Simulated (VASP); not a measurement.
Wanted: the native input for a VASP 6.6.1 run.

```yaml
Task: single point
Functional: PBEsol
Potentials_or_basis: VASP PAW PBE potentials, release 64 (C, Zn)
Cutoff: 520 eV
k_mesh: 2 × 2 × 2
Occupations: fermi-dirac, width 0.086 eV
Spin: no spin polarisation
Dipole_correction: no
Further_INCAR_settings: LREAL = Auto; ALGO = Normal; EDIFF = 1e-07; NBANDS = 130
```

The structure of Zn2C lies in POSCAR:

```
Zn2C
1.0
    0.0000000000      5.2204560000      5.2204560000
    5.2204560000      0.0000000000      5.2204560000
    5.2204560000      5.2204560000      0.0000000000
C Zn
8 16
Direct
   -0.0220505642      0.0041115182      0.0028593288
   -0.0192818405      0.0092470849      0.4824670489
    0.0069671117      0.5397284260     -0.0313766652
    0.0224611605      0.5106202408      0.4690815323
    0.4469995533      0.0406325616     -0.0156387680
    0.4519404052      0.0216576866      0.5335487934
    0.5218538381      0.5158150935     -0.0353095592
    0.5217341167      0.5153911842      0.4875411267
    0.0854248173      0.1604207563      0.1255343403
    0.4001785476      0.3467732512      0.3925853412
    0.1201875851      0.1340930754      0.6253712319
    0.3628197422      0.3925612054      0.8425243887
    0.1939564283      0.5390521441      0.1399770442
    0.3676669241      0.8985036939      0.3828834110
    0.1122619365      0.6471337944      0.5785440008
    0.3477354277      0.8591669961      0.9193540756
    0.6161366938      0.1086124469      0.1031228881
    0.8634906606      0.3756407486      0.4165176375
    0.6083314369      0.0936419156      0.6481068895
    0.9013362051      0.3654855055      0.8455587022
    0.6878272703      0.5201834859      0.1542780937
    0.8830764018      0.8822134503      0.3564212590
    0.6144484313      0.6770015876      0.6045730488
    0.8841531276      0.8560258912      0.8738980848
```

The input as run:

INCAR

```
ALGO     = Normal         # electronic algorithm
EDIFF    = 1E-7           # SCF threshold, eV
ENCUT    = 520            # plane-wave cutoff, eV
GGA      = PS             # functional
ISIF     = 2              # what is computed and relaxed
ISMEAR   = -1             # smearing method
LASPH    = True           # aspherical terms in the spheres
LCHARG   = True           # write CHGCAR
LELF     = True           # ELF
LREAL    = Auto         
LVHAR    = True         
LWAVE    = False          # write WAVECAR
NBANDS   = 130            # bands
NELM     = 100            # most SCF steps
PREC     = Accurate       # precision mode
SIGMA    = 0.086          # smearing width, eV
```

KPOINTS

```
k-points
0
Gamma
  2 2 2
```

Potentials or basis: VASP PAW PBE potentials, release 64 (C, Zn).

Run with:

```sh
$ cat potpaw_PBE.64/C/POTCAR potpaw_PBE.64/Zn/POTCAR > POTCAR
$ mpirun -np 1 vasp_std > vasp.out
```

It gave:

```yaml
Pressure: -0.9 GPa
Largest_force: 1.806 eV/Å
Band_gap_on_the_k_mesh: 0.16 eV
```

Caveat: the k points lie up to 0.52 Å⁻¹ apart; the atoms stand as in a frame of molecular dynamics; the structure was generated, so it needn't be the stable form of Zn2C; the PAW data sets were made with another functional, which shifts forces and pressure a little.

It took 9.9 min on 1 thread of Intel(R) Xeon(R) 6975P-C (Granite Rapids) (shared host), peak memory 0.51 GiB.
